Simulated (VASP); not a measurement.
# TiSi2 (Fddd) in VASP: a series of runs

The runs below take TiSi2 through single point, with PBE.

Everything below comes from runs of VASP 6.6.1. Logs are shortened: lines on timing, memory, paths and dates and some standing lists are left out, and cuts for length are marked.

## 1. The cell of the first run

It takes space group Fddd (No. 70, orthorhombic). Conventional cell: a = 4.773 Å, b = 8.236 Å, c = 8.693 Å, α = 90.00°, β = 90.00°, γ = 90.00°. Ti (site symmetry 222) has 10 Si at 2.57 to 2.75 Å and 4 Ti at 3.22 Å within 3.4 Å. Si (site symmetry 2) has 5 Ti at 2.57 to 2.75 Å and 9 Si at 2.57 to 3.22 Å within 3.4 Å.

## 2. Single point, PBE (zz strain of +2 %)

File INCAR:

```
SYSTEM = TiSi2
ALGO = Normal
EDIFF = 1E-6
ENCUT = 520
GGA = PE
ISIF = 2
ISMEAR = -1
LASPH = .TRUE.
LCHARG = .FALSE.
LREAL = .FALSE.
LWAVE = .FALSE.
NBANDS = 29
NELM = 80
PREC = Accurate
SIGMA = 0.08
```

File KPOINTS:

```
k-points
0
G
  8 8 8
  0 0 0
```

File POSCAR:

```
TiSi2
1.0
    0.0000000000      4.1180000000      4.3467300000
    2.3865000000      0.0000000000      4.3467300000
    2.3865000000      4.1180000000      0.0000000000
Ti Si
2 4
Direct
    0.7500000000      0.7500000000      0.7500000000
    0.5000000000      0.5000000000      0.5000000000
    0.0830000000      0.4170000000      0.0830000000
    0.4170000000      0.0830000000      0.4170000000
    0.1670000000      0.8330000000      0.1670000000
    0.8330000000      0.1670000000      0.8330000000
```

Potentials or basis: VASP PAW PBE potentials, release 64 (Ti_sv, Si).

Run with:

```console
cat potpaw_PBE.64/Ti_sv/POTCAR potpaw_PBE.64/Si/POTCAR > POTCAR
mpirun -np 1 vasp_std > vasp.out
```

OUTCAR:

```text
SYSTEM = TiSi2
   EDIFF = 1E-6
   ENCUT = 520
   GGA = PE
   ISIF = 2
   ISMEAR = -1
   LASPH = .TRUE.
   LREAL = .FALSE.
   NELM = 80
   PREC = Accurate

 ion  position               nearest neighbor table
   1  0.750  0.750  0.750-   6 2.57   5 2.57   6 2.57   5 2.57   3 2.74   4 2.74   4 2.75   4 2.75
                             3 2.75   3 2.75
   2  0.500  0.500  0.500-   3 2.57   4 2.57   3 2.57   4 2.57   5 2.74   6 2.74   5 2.75   5 2.75
                             6 2.75   6 2.75
   3  0.083  0.417  0.083-   2 2.57   2 2.57   5 2.57   5 2.57   1 2.74   4 2.75   4 2.75   4 2.75
                             1 2.75   1 2.75
   4  0.417  0.083  0.417-   2 2.57   2 2.57   6 2.57   6 2.57   1 2.74   3 2.75   3 2.75   3 2.75
                             1 2.75   1 2.75
   5  0.167  0.833  0.167-   1 2.57   1 2.57   3 2.57   3 2.57   2 2.74   6 2.75   6 2.75   6 2.75
                             2 2.75   2 2.75
   6  0.833  0.167  0.833-   1 2.57   1 2.57   4 2.57   4 2.57   2 2.74   5 2.75   5 2.75   5 2.75
                             2 2.75   2 2.75

  LATTYP: Found a face centered orthorhombic cell.
 ALAT       =     4.7730000000
 B/A-ratio  =     1.7255394930
 C/A-ratio  =     1.8213827781

  Lattice vectors:

 A1 = (   0.0000000000,   4.1180000000,   4.3467300000)
 A2 = (   2.3865000000,   0.0000000000,   4.3467300000)
 A3 = (   2.3865000000,   4.1180000000,   0.0000000000)

Analysis of symmetry for initial positions (statically):
=====================================================================
 Subroutine PRICEL returns:
 Original cell was already a primitive cell.

 Routine SETGRP: Setting up the symmetry group for a
 face centered orthorhombic supercell.

 Subroutine GETGRP returns: Found  8 space group operations
 (whereof  4 operations were pure point group operations)
 out of a pool of  8 trial point group operations.

The static configuration has the point symmetry D_2 .
 The point group associated with its full space group is D_2h.

Analysis of symmetry for dynamics (positions and initial velocities):
=====================================================================
 Subroutine PRICEL returns:
 Original cell was already a primitive cell.

 Routine SETGRP: Setting up the symmetry group for a
 face centered orthorhombic supercell.

 Subroutine GETGRP returns: Found  8 space group operations
 (whereof  4 operations were pure point group operations)
 out of a pool of  8 trial point group operations.

The dynamic configuration has the point symmetry D_2 .
 The point group associated with its full space group is D_2h.

[... 109 lines left out ...]
   NSW    =      0    number of steps for IOM
   IBRION =     -1    ionic relax: 0-MD 1-quasi-New 2-CG
   NFREE  =      0    steps in history (QN), initial steepest desc. (CG)
   ISIF   =      2    stress and relaxation
   ISYM   =      2    0-nonsym 1-usesym 2-fastsym
   POTIM  = 0.5000    time-step for ionic-motion
   TEBEG  =    0.0;   TEEND  =   0.0 temperature during run
   PSTRESS=    0.0 pullay stress
   NELECT =      40.0000    total number of electrons
   NUPDOWN=      -1.0000    fix difference up-down
   EMIN   =  10.00;   EMAX   =-10.00  energy-range for DOS
   EFERMI =   0.00;   METHOD = LEGACY
   ISMEAR =    -1;   SIGMA  =   0.08  broadening in eV -4-tet -1-fermi 0-gaus
   EFERMI_NEDOS =   21; number of points for ismear=-14 and -15
   IALGO  =     38    algorithm
   IMIX   =      4    mixing-type and parameters
     AMIX     =   0.40;   BMIX     =  1.00
     AMIX_MAG =   1.60;   BMIX_MAG =  1.00
  volume/ion in A,a.u.               =      14.24        96.09
  Fermi-wavevector in a.u.,A,eV,Ry     =   1.271202  2.402224 21.986408  1.615955
  Thomas-Fermi vector in A             =   2.404148
   LORBIT       =      0    0 simple, 1 ext, 2 COOP (PROOUT), +10 PAW based schemes
   GGA     = PE    functional components
   LHFCALC =     F    Hartree Fock is set to
   AEXX    =    0.0000 exact exchange contribution
   IVDW    =     0    specifies the selected vdW correction
   LEPSILON=     F    determine dielectric tensor
   LRPA    =     F    only Hartree local field effects (RPA)
 non-spin polarized calculation
  energy-cutoff  :      520.00
  volume of cell :       85.44
 maximum number of plane-waves:      2320
 NGX is ok and might be reduce to    48

 number of electron      40.0000001 magnetization

 Free energy of the ion-electron system (eV)
  ---------------------------------------------------
  ext. energy  EPLUGINS =         0.00000000
  ---------------------------------------------------
  free energy    TOTEN  =       -40.68589915 eV

  energy without entropy =      -40.64016452  energy(sigma->0) =      -40.66303183

 E-fermi :  10.0046     XC(G=0): -11.6578

 val. band max:        9.9880277586   @ k =  -0.1250   0.1250   0.2500
 cond. band min:      10.0145611013   @ k =  -0.1250   0.1250   0.1250
 fundamental gap:      0.0265333427
 Fermi energy:        10.0046156039

 k-point     1 :       0.0000    0.0000    0.0000
  band No.  band energies     occupation
      1     -46.3366      2.00000
      2     -46.3110      2.00000
      3     -22.7248      2.00000
      4     -22.6879      2.00000
      5     -22.6169      2.00000
      6     -22.6059      2.00000
[... 757 lines left out ...]
     28      13.8390      0.00000
     29      14.1182      0.00000

 [... further k-points ...]

------------------------ aborting loop because EDIFF is reached ----------------------------------------

  FORCE on cell =-STRESS in cart. coord.  units (eV):
  Direction    XX          YY          ZZ          XY          YZ          ZX
  --------------------------------------------------------------------------------------
  -------------------------------------------------------------------------------------
  Total        0.7626995      0.7916648     -3.1695209      0.0000000      0.0000000      0.0000000
  in kB       14.3028830     14.8460684    -59.4379422      0.0000000      0.0000000      0.0000000
  external PRESSURE =     -10.0963303 kB  Pullay stress =       0.0000000 kB

 VOLUME and BASIS-vectors are now :
 -----------------------------------------------------------------------------
  energy-cutoff  :      520.00
  volume of cell :       85.44
      direct lattice vectors                 reciprocal lattice vectors
     0.000000000  4.118000000  4.346730000    -0.209511837  0.121418164  0.115028999
     2.386500000  0.000000000  4.346730000     0.209511837 -0.121418164  0.115028999
     2.386500000  4.118000000  0.000000000     0.209511837  0.121418164 -0.115028999

 POSITION                                       TOTAL-FORCE (eV/Angst)
 -----------------------------------------------------------------------------------
      3.57975      6.17700      6.52009         0.000000     -0.000000      0.000000
      2.38650      4.11800      4.34673        -0.000000     -0.000000     -0.000000
      1.19325      0.68359      2.17336        -0.000000      0.227455      0.000000
      1.19325      3.43441      2.17336        -0.000000     -0.227455      0.000000
      2.38650      1.37541      4.34673        -0.000000     -0.227455     -0.000000
      2.38650      6.86059      4.34673        -0.000000      0.227455     -0.000000
 -----------------------------------------------------------------------------------
    total drift:                               -0.000000     -0.000000     -0.000000

  FREE ENERGIE OF THE ION-ELECTRON SYSTEM (eV)
  ---------------------------------------------------
  free  energy   TOTEN  =       -40.6858991500 eV

  energy  without entropy=      -40.6401645190  energy(sigma->0) =      -40.66303183
```

Run time: 4.5 min. Hardware: 1 thread of Intel Xeon Platinum 8259CL at 2.50GHz (Skylake/Cascade Lake), shared host; peak memory 0.37 GiB.

Results:

- Free energy: -40.6859 eV
- Pressure: -1.0 GPa
- Largest force: 0.227 eV/Å
- Band gap on the k mesh: zero (bands 20 and 21 overlap by 1.80 eV)

Forces on the atoms (eV/Å):
```
Ti   0.000  0.000  0.000
Ti   0.000  0.000  0.000
Si   0.000  0.227  0.000
Si   0.000 -0.227  0.000
Si   0.000 -0.227  0.000
Si   0.000  0.227  0.000
```

Caveat: the cell differs from its parent crystal (zz strain of +2 %); the stress differs along the axes, from -6 to 1 GPa.

## 3. Single point, PBE (13.12 Å³/atom)

This run uses another cell than the first one, of 13.12 Å³/atom.

File INCAR:

```
PREC = Accurate
ENCUT = 520
EDIFF = 1E-6
ISMEAR = -1
SIGMA = 0.08
LREAL = F
LASPH = T
NELM = 100
ALGO = Normal
ISIF = 2
LWAVE = F
LCHARG = F
GGA = PE
NBANDS = 29
```

File KPOINTS:

```
Automatic mesh
0
Gamma
  8 8 8
```

POSCAR, as its differences from that of step 2:

```diff
@@ -2,5 +2,5 @@
 1.0
-    0.0000000000      4.1180000000      4.3467300000
-    2.3865000000      0.0000000000      4.3467300000
-    2.3865000000      4.1180000000      0.0000000000
+    0.0000000000      4.0339355957      4.1745062023
+    2.3377822484      0.0000000000      4.1745062023
+    2.3377822484      4.0339355957      0.0000000000
 Ti Si
```

Potentials or basis: VASP PAW PBE potentials, release 64 (Ti_sv, Si).

Run with:

```console
cat potpaw_PBE.64/Ti_sv/POTCAR potpaw_PBE.64/Si/POTCAR > POTCAR
mpirun -np 1 vasp_std > vasp.out
```

It took 5.5 min on 1 thread of Oxide Virtual Turin-like, shared host; peak memory 0.31 GiB.

Results (log left out):

```
Free energy            : -40.4752 eV
Pressure               : 13.1 GPa
Largest force          : 0.220 eV/Å
Band gap on the k mesh : zero (bands 20 and 21 overlap by 1.97 eV)
```

Forces in eV/Å, atoms in the order of the input:
```
Ti   0.000  0.000  0.000
Ti   0.000  0.000  0.000
Si   0.000  0.220  0.000
Si   0.000 -0.220  0.000
Si   0.000 -0.220  0.000
Si   0.000  0.220  0.000
```

Stress tensor (GPa, compression positive):
```
13.43  0.00  0.00
 0.00 11.03  0.00
 0.00  0.00 14.70
```

Levels at points of the mesh, in eV from the Fermi level:
| k point | band 17 | band 18 | band 19 | band 20 | band 21 | band 22 | band 23 | band 24 |
| --- | --- | --- | --- | --- | --- | --- | --- | --- |
| (0.00, 0.00, 0.00) | -2.37 | -1.96 | -1.74 | -1.54 | -1.01 | 2.19 | 3.44 | 3.61 |
| (0.50, 0.00, 0.00) | -2.08 | -1.17 | -0.07 | 0.17 | 1.13 | 1.47 | 1.91 | 2.42 |
| (0.50, 0.50, 0.00) | -1.63 | -1.63 | -1.11 | -1.11 | 0.86 | 0.86 | 3.47 | 3.47 |
| (0.50, 0.00, 0.50) | -2.45 | -2.45 | -0.92 | -0.92 | 1.35 | 1.35 | 3.63 | 3.63 |
| (0.00, 0.50, 0.50) | -1.30 | -1.30 | -0.69 | -0.69 | 0.98 | 0.98 | 2.50 | 2.50 |

Caveat: the cell stands under pressure.

## 4. Single point, PBE (13.68 Å³/atom)

This run uses another cell than the first one, of 13.68 Å³/atom.

File INCAR:

```
SYSTEM = TiSi2
  PREC = Accurate
  ENCUT = 520
  EDIFF = 1E-6
  ISMEAR = -1
  SIGMA = 0.08
  LREAL = .FALSE.
  LASPH = .TRUE.
  NELM = 100
  ALGO = Normal
  ISIF = 2
  LWAVE = .FALSE.
  LCHARG = .TRUE.
  GGA = PE
  LELF = .TRUE.
  LVHAR = .TRUE.
  NBANDS = 29
```

File KPOINTS:

```
Automatic mesh
0
G
  8 8 8
  0 0 0
```

POSCAR, as its differences from that of step 3:

```diff
@@ -2,5 +2,5 @@
 1.0
-    0.0000000000      4.0339355957      4.1745062023
-    2.3377822484      0.0000000000      4.1745062023
-    2.3377822484      4.0339355957      0.0000000000
+    0.0000000000      4.0903615834      4.2328984671
+    2.3704827389      0.0000000000      4.2328984671
+    2.3704827389      4.0903615834      0.0000000000
 Ti Si
```

Run with:

```console
cat potpaw_PBE.64/Ti_sv/POTCAR potpaw_PBE.64/Si/POTCAR > POTCAR
mpirun -np 1 vasp_std > vasp.out
```

It took 5.1 min on 1 thread of Oxide Virtual Turin-like, shared host; peak memory 0.32 GiB.

The run converged. Its results:

```
Free energy            : -40.6669 eV
Pressure               : 5.5 GPa
Largest force          : 0.209 eV/Å
Band gap on the k mesh : zero (bands 20 and 21 overlap by 1.89 eV)
```

Forces on the atoms (eV/Å):
```
Ti   0.000  0.000  0.000
Ti   0.000  0.000  0.000
Si   0.000  0.209  0.000
Si   0.000 -0.209  0.000
Si   0.000 -0.209  0.000
Si   0.000  0.209  0.000
```

Stress tensor (GPa, compression positive):
```
6.07 0.00 0.00
0.00 4.66 0.00
0.00 0.00 5.84
```

Levels at points of the mesh, in eV from the Fermi level:
| k point | band 16 | band 17 | band 18 | band 19 | band 20 | band 21 | band 22 | band 23 | band 24 | band 25 |
| --- | --- | --- | --- | --- | --- | --- | --- | --- | --- | --- |
| (0.00, 0.00, 0.00) | -2.65 | -2.29 | -1.96 | -1.73 | -1.52 | -0.96 | 2.07 | 3.28 | 3.44 | 3.45 |
| (0.50, 0.00, 0.00) | -2.51 | -2.02 | -1.12 | -0.06 | 0.17 | 1.07 | 1.39 | 1.82 | 2.30 | 2.73 |
| (0.50, 0.50, 0.00) | -3.05 | -1.62 | -1.62 | -1.06 | -1.06 | 0.82 | 0.82 | 3.30 | 3.30 | 3.51 |
| (0.50, 0.00, 0.50) | -2.44 | -2.44 | -2.44 | -0.87 | -0.87 | 1.29 | 1.29 | 3.39 | 3.39 | 3.49 |
| (0.00, 0.50, 0.50) | -1.29 | -1.28 | -1.28 | -0.67 | -0.67 | 0.94 | 0.94 | 2.35 | 2.35 | 3.17 |

Caveat: the cell stands under pressure.

## 5. Single point, PBE (14.10 Å³/atom)

This run uses another cell than the first one, of 14.10 Å³/atom.

File INCAR:

```
SYSTEM = TiSi2
ALGO = Normal
EDIFF = 1E-6
ENCUT = 520
GGA = PE
ISIF = 2
ISMEAR = -1
LASPH = .True.
LCHARG = .False.
LREAL = .False.
LWAVE = .False.
NBANDS = 29
NELM = 60
PREC = Accurate
SIGMA = 0.08
```

File KPOINTS:

```
k-points
0
Gamma
  8 8 8
  0 0 0
```

POSCAR, as its differences from that of step 4:

```diff
@@ -2,5 +2,5 @@
 1.0
-    0.0000000000      4.0903615834      4.2328984671
-    2.3704827389      0.0000000000      4.2328984671
-    2.3704827389      4.0903615834      0.0000000000
+    0.0000000000      4.1316811636      4.2756579113
+    2.3944286297      0.0000000000      4.2756579113
+    2.3944286297      4.1316811636      0.0000000000
 Ti Si
```

Run with:

```console
cat potpaw_PBE.64/Ti_sv/POTCAR potpaw_PBE.64/Si/POTCAR > POTCAR
mpirun -np 1 vasp_std > vasp.out
```

Wall time 4.7 min (1 thread of Oxide Virtual Turin-like, shared host); peak memory 0.32 GiB.

The run converged. Its results:

```
Free energy            : -40.7157 eV
Pressure               : 0.8 GPa
Largest force          : 0.200 eV/Å
Band gap on the k mesh : zero (bands 20 and 21 overlap by 1.83 eV)
```

Forces on the atoms (eV/Å):
```
Ti   0.000  0.000  0.000
Ti   0.000  0.000  0.000
Si   0.000  0.200  0.000
Si   0.000 -0.200  0.000
Si   0.000 -0.200  0.000
Si   0.000  0.200  0.000
```

Stress tensor (GPa, compression positive):
```
1.48 0.00 0.00
0.00 0.68 0.00
0.00 0.00 0.30
```

Levels at points of the mesh, in eV from the Fermi level:
```
           k point  band 18  band 19  band 20  band 21  band 22  band 23
(0.00, 0.00, 0.00)    -1.95    -1.72    -1.50    -0.92     1.99     3.16
(0.50, 0.00, 0.00)    -1.08    -0.05     0.16     1.02     1.33     1.75
(0.50, 0.50, 0.00)    -1.61    -1.02    -1.02     0.79     0.79     3.18
(0.50, 0.00, 0.50)    -2.40    -0.85    -0.85     1.24     1.24     3.22
(0.00, 0.50, 0.50)    -1.26    -0.65    -0.65     0.91     0.91     2.25
```

## 6. Single point, PBE (14.52 Å³/atom)

This run uses another cell than the first one, of 14.52 Å³/atom.

File INCAR:

```
PREC = Accurate ; ENCUT = 520
EDIFF = 1E-6 ; ISMEAR = -1
SIGMA = 0.08 ; LREAL = False
LASPH = True ; NELM = 60
ALGO = Normal ; ISIF = 2
LWAVE = False ; LCHARG = True
GGA = PE ; LELF = True
LVHAR = True ; NBANDS = 29
```

File KPOINTS:

```
Automatic mesh
0
Gamma
  8 8 8
```

POSCAR, as its differences from that of step 5:

```diff
@@ -2,5 +2,5 @@
 1.0
-    0.0000000000      4.1316811636      4.2756579113
-    2.3944286297      0.0000000000      4.2756579113
-    2.3944286297      4.1316811636      0.0000000000
+    0.0000000000      4.1721904249      4.3175787994
+    2.4179049172      0.0000000000      4.3175787994
+    2.4179049172      4.1721904249      0.0000000000
 Ti Si
```

Potentials or basis: VASP PAW PBE potentials, release 64 (Ti_sv, Si).

Run with:

```console
cat potpaw_PBE.64/Ti_sv/POTCAR potpaw_PBE.64/Si/POTCAR > POTCAR
mpirun -np 1 vasp_std > vasp.out
```

Wall time 5.6 min (1 thread of Oxide Virtual Turin-like, shared host); peak memory 0.33 GiB.

Results (log left out):

* Free energy: -40.6962 eV
* Pressure: -3.2 GPa
* Largest force: 0.190 eV/Å
* Band gap on the k mesh: zero (bands 20 and 21 overlap by 1.77 eV)

Forces on the atoms (eV/Å):
```
Ti   0.000  0.000  0.000
Ti   0.000  0.000  0.000
Si   0.000  0.190  0.000
Si   0.000 -0.190  0.000
Si   0.000 -0.190  0.000
Si   0.000  0.190  0.000
```

Stress tensor (GPa, compression positive):
```
-2.44  0.00  0.00
 0.00 -2.72  0.00
 0.00  0.00 -4.45
```

Levels at points of the mesh, in eV from the Fermi level:
```
           k point  band 18  band 19  band 20  band 21  band 22  band 23
(0.00, 0.00, 0.00)    -1.94    -1.70    -1.48    -0.89     1.91     3.03
(0.50, 0.00, 0.00)    -1.04    -0.04     0.16     0.97     1.28     1.69
(0.50, 0.50, 0.00)    -1.59    -0.99    -0.99     0.77     0.77     3.07
(0.50, 0.00, 0.50)    -2.35    -0.82    -0.82     1.20     1.20     3.06
(0.00, 0.50, 0.50)    -1.23    -0.64    -0.64     0.89     0.89     2.15
```

Caveat: the cell stands under tension.

## 7. The runs side by side

```tsv
cell	gap on the mesh (eV)	pressure (GPa)	largest force (eV/Å)
a = 5.988, b = 4.959, c = 4.760 Å, angles 76.0, 53.5, 50.5°, 6 atoms	none	-1.0	0.23
a = 5.805, b = 4.785, c = 4.662 Å, angles 75.8, 53.0, 51.1°, 6 atoms	none	13.1	0.22
a = 5.886, b = 4.851, c = 4.728 Å, angles 75.8, 53.0, 51.1°, 6 atoms	none	5.5	0.21
a = 5.946, b = 4.900, c = 4.775 Å, angles 75.8, 53.0, 51.1°, 6 atoms	none	0.8	0.20
a = 6.004, b = 4.949, c = 4.822 Å, angles 75.8, 53.0, 51.1°, 6 atoms	none	-3.2	0.19
```

Alike in all rows: task single point; level PBE; potentials or basis VASP PAW PBE potentials, release 64 (Ti_sv, Si); no spin polarisation; k mesh 8 × 8 × 8; cutoff (eV) 520; smearing fermi-dirac 0.08 eV.

Caveats: the cell stands under pressure (at least some runs); the stress differs along the axes, from -6 to 1 GPa (at least some runs); the cell stands under tension (at least some runs).

Total energies depend on the potentials used, so only differences within one code and one set of settings carry meaning.

The gap in the log of VASP goes by the Fermi energy; the results here count the filled bands.